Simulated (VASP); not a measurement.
Here is a VASP 6.6.1 calculation.

Contents of POSCAR:

```
Al3Cu2
1.0
    3.7736668406      0.0000000000      0.0000000000
   -1.8868334203      3.2680913494      0.0000000000
    0.0000000000      0.0000000000      4.5906724810
Al Cu
3 2
Direct
    0.0000000000      0.0000000000      0.0000000000
    0.3333333333      0.6666666667      0.3501725384
    0.6666666667      0.3333333333      0.6498274616
    0.3333333333      0.6666666667      0.8401683181
    0.6666666667      0.3333333333      0.1598316819
```

Contents of INCAR.step1:

```
SYSTEM = Al3Cu2
ALGO = Normal
EDIFF = 1E-4
ENCUT = 520
GGA = PE
ISMEAR = 0
LASPH = .TRUE.
LCHARG = .FALSE.
LREAL = .FALSE.
LWAVE = .TRUE.
NBANDS = 24
NELM = 100
PREC = Accurate
SIGMA = 0.15
```

File INCAR.step2:

```
SYSTEM = Al3Cu2
ALGO = Normal
EDIFF = 1E-6
ENCUT = 520
ISIF = 2
ISMEAR = 0
ISTART = 1
LASPH = .TRUE.
LCHARG = .FALSE.
LMIXTAU = .TRUE.
LREAL = .FALSE.
LWAVE = .FALSE.
METAGGA = R2SCAN
NBANDS = 24
NELM = 100
PREC = Accurate
SIGMA = 0.15
```

Contents of KPOINTS:

```
k-points
0
G
  12 12 10
  0 0 0
```

Potentials or basis: VASP PAW PBE potentials, release 64 (Al, Cu).

The run is started by

```console
$ cat potpaw_PBE.64/Al/POTCAR potpaw_PBE.64/Cu/POTCAR > POTCAR
$ cp INCAR.step1 INCAR
$ mpirun -np 1 vasp_std > vasp.out
$ cp INCAR.step2 INCAR
$ mpirun -np 1 vasp_std > vasp.out
```

Q: Estimate the largest force.

A: 0.278 eV/Å.

Q: Predict the pressure.

A: 50.4 GPa.

Q: What does it give for the band gap on the k mesh?

A: Zero (an odd number of electrons rules out a gap without spin polarisation).

Stress tensor (GPa, compression positive):
```
49.73  0.00  0.00
 0.00 49.73  0.00
 0.00  0.00 51.89
```

Caveat: the cell differs from its parent crystal (strain -0.080 along x and y, -0.080 along z); the cell stands under pressure; the PAW data sets were made with another functional, which shifts forces and pressure a little.

The r2SCAN single point behind this (5 atoms in its input) took 7.1 min of wall time on one MPI rank of AMD EPYC 9R45 (Zen 5). The host was shared with other jobs.
